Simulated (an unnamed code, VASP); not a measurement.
Rb: VASP beside the unnamed code

```xyz
1
Lattice="3.2232 0.0000 0.0000 0.0000 3.2232 0.0000 0.0000 0.0000 3.2232" Properties=species:S:1:pos:R:3 pbc="T T T"
Rb    0.0000    0.0000    0.0000
```

Change from the starting cell: volume scaled by 0.4, PAW files.

Alike in both runs: task single point; functional LDA; k mesh 10 × 10 × 10; occupations fermi-dirac, width 0.05 eV; no spin polarisation.

```csv
,VASP,unnamed code
version,VASP 6.6.1,unnamed code
potentials or method,"VASP PAW LDA potentials, release 64 (Rb_sv)","PAW with the unnamed code's default frozen-core files, scalar-relativistic"
plane-wave cutoff (eV),520,420
valence electrons in the cell,9,9
```

|  | VASP | unnamed code | unnamed code less VASP |
| --- | --- | --- | --- |
| pressure (GPa) | 9.0 | 8.9 | -0.09 |

LDA's correlation is that of Perdew and Zunger in VASP and of Perdew and Wang (1992) in the unnamed code.

Time and hardware:

- unnamed code: 2.1 s of wall time on 1 thread of an Arm Neoverse V1, started by `dft run input.yaml --threads 1 --pin off --max-ram 2048MiB --backend cpu --events-out ev --progress --plain --runs-dir out`.

Each run was timed once on a shared host, so it is rough. A time includes anything else that the run computed. The unnamed code was a development build. These times show the scale of the cost.
